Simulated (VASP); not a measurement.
The system is LiNbO3.

```
CELL_PARAMETERS angstrom
2.59514 1.49831 4.67180
-2.59514 1.49831 4.67180
0.00000 -2.99662 4.67180
ATOMIC_POSITIONS crystal
Li 0.78162 0.78162 0.78162
Li 0.28162 0.28162 0.28162
Nb 0.50048 0.50048 0.50048
Nb 0.00048 0.00048 0.00048
O 0.61078 0.22116 0.85796
O 0.85796 0.61078 0.22116
O 0.11078 0.35796 0.72116
O 0.22116 0.85796 0.61078
O 0.72116 0.11078 0.35796
O 0.35796 0.72116 0.11078
```

| Property | Result |
| --- | --- |
| Program | VASP 6.6.1 |
| Task | relaxation of cell and atoms |
| Functional | LDA |
| Potentials or basis | VASP PAW LDA potentials, release 64 (Li_sv, Nb_sv, O) |
| Cutoff | 600 eV |
| k mesh | 6 × 6 × 6 |
| Occupations | fermi-dirac, width 0.02 eV |
| Spin | no spin polarisation |

At the start: pressure -10.0 GPa; volume 10.90 Å³/atom.

Where does the relaxation end?

Over 21 steps the energy falls by 24.0 meV/atom and the volume is 10.12 Å³/atom (-7.2 %); space group R3c (No. 161, to 0.1 Å) before and after.

Step by step:
```
step  energy change (eV)  largest force (eV/Å)  pressure (GPa)  volume (Å³)
   1              0.0000                0.2437          -10.02       108.99
   2              0.0792                1.4772           14.11        98.59
   3             -0.1653                0.6501           -0.33       104.12
   4             -0.2252                0.1633            0.35       102.25
   5             -0.2254                0.1628            0.43       102.13
   6             -0.2300                0.0965           -0.94       102.47
   7             -0.2301                0.0910           -1.20       102.53
   8             -0.2333                0.0638           -0.99       102.33
   9             -0.2385                0.0462           -0.36       101.72
  10             -0.2387                0.0653           -0.18       101.56
  11             -0.2396                0.0420           -0.07       101.41
  12             -0.2400                0.0308            0.25       100.97
  13             -0.2403                0.0080            0.13       101.14
  14             -0.2404                0.0116           -0.06       101.21
  15             -0.2404                0.0119           -0.07       101.22
  16             -0.2404                0.0091           -0.02       101.21
  17             -0.2404                0.0092            0.00       101.21
  18             -0.2404                0.0094            0.00       101.21
  19             -0.2404                0.0085            0.00       101.21
  20             -0.2404                0.0057            0.01       101.20
  21             -0.2405                0.0031            0.03       101.18
```

Final structure:
```yaml
crystal:
  lattice:
    - [2.53127, 1.46143, 4.55861]
    - [-2.53127, 1.46143, 4.55861]
    - [0.00000, -2.92286, 4.55861]
  atoms:
    - { symbol: Li, position: [0.78212, 0.78212, 0.78212] }
    - { symbol: Li, position: [0.28212, 0.28212, 0.28212] }
    - { symbol: Nb, position: [0.49825, 0.49825, 0.49825] }
    - { symbol: Nb, position: [0.99825, 0.99825, 0.99825] }
    - { symbol: O, position: [0.60622, 0.21800, 0.86742] }
    - { symbol: O, position: [0.86742, 0.60622, 0.21800] }
    - { symbol: O, position: [0.10622, 0.36742, 0.71800] }
    - { symbol: O, position: [0.21800, 0.86742, 0.60622] }
    - { symbol: O, position: [0.71800, 0.10622, 0.36742] }
    - { symbol: O, position: [0.36742, 0.71800, 0.10622] }
```

Caveat: the cutoff is under 1.25 times the usual one of these potentials, so pressure, stress and relaxed cells hold a basis-set (Pulay) error.

The LDA cell relaxation behind this (10 atoms in its input) took 23 min on one MPI rank of Intel Xeon 6975P-C (Granite Rapids). Command: `mpirun -np 1 vasp_std > vasp.out`. The host was shared with other jobs, which can slow a run.
